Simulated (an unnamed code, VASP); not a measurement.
## InSb: VASP beside the unnamed code

The input INCAR:

```
SYSTEM = InSb
  PREC = Accurate
  ENCUT = 520
  EDIFF = 1E-6
  ISMEAR = -1
  SIGMA = 0.02
  LREAL = .False.
  LASPH = .True.
  NELM = 100
  ALGO = Normal
  ISIF = 2
  LWAVE = .False.
  LCHARG = .False.
  GGA = PE
  NBANDS = 16
```

File KPOINTS:

```
Automatic mesh
0
Gamma
  6 6 6
  0 0 0
```

Contents of POSCAR:

```
InSb
1.0
    0.0000000000      3.3615008441      3.3615008441
    3.3615008441      0.0000000000      3.3615008441
    3.3615008441      3.3615008441      0.0000000000
In Sb
1 1
Direct
    0.0000000000      0.0000000000      0.0000000000
    0.2500000000      0.2500000000      0.2500000000
```

Input for the unnamed code:

```yaml
crystal:
  lattice:
    - [0.0, 3.3615008441, 3.3615008441]
    - [3.3615008441, 0.0, 3.3615008441]
    - [3.3615008441, 3.3615008441, 0.0]
  atoms:
    - { symbol: In, position: [0.0, 0.0, 0.0] }
    - { symbol: Sb, position: [0.25, 0.25, 0.25] }
kpoints:
  mp_grid: { grid: [6, 6, 6] }
  band_path:
    path:
      - [0.0, 0.0, 0.0]
      - [-0.5, -0.5, 0.0]
      - [-0.375, -0.375, 0.25]
      - [-0.375, 0.0, 0.375]
      - [0.0, 0.0, 0.5]
      - [-0.5, -0.25, 0.25]
    npoints: 1
hamiltonian:
  xc: pbe
scf:
  occupations: { method: fermi_dirac, width: 0.02 }
  n_extra_bands: 4
output:
  forces: true
  stress: true
  eigenvalues: true
  write_density: true
  write_potential: true
  elf: true
  volumetric_format: npy
```

Change from the starting cell: hydrostatic strain +2.5%.

Alike in both runs: task single point; functional PBE; k mesh 6 × 6 × 6; occupations fermi-dirac, width 0.02 eV; no spin polarisation.

```csv
,VASP,unnamed code
version,VASP 6.6.1,unnamed code
potentials or method,"VASP PAW PBE potentials, release 64 (In_d, Sb)","plane waves, PAW"
plane-wave cutoff (eV),520,420
valence electrons in the cell,18,28
```

|  | VASP | unnamed code | unnamed code less VASP |
| --- | --- | --- | --- |
| pressure (GPa) | -1.3 | -1.3 | +0.02 |

VASP's potentials hold 18 valence electrons a cell and the unnamed code's 28, so a difference there can come from the potentials and not from the codes.

Spin-orbit coupling is off throughout.

Time and hardware:

|  | VASP | unnamed code |
| --- | --- | --- |
| wall time | not given | 3.3 s |
| run on | 1 core | 2 threads |
| processor | Intel Xeon 8259CL | Arm Neoverse N1 |
| launch command | `mpirun -np 1 vasp_std > vasp.out` | `dft run input.yaml --threads 2 --pin off --max-ram 2211MiB --backend cpu --events-out ev --progress --plain --runs-dir out` |

Each time is that of a single run on a host shared with other jobs, which can slow it. A time includes anything else that the run computed. The unnamed code was a development build. These times show the scale of the cost.
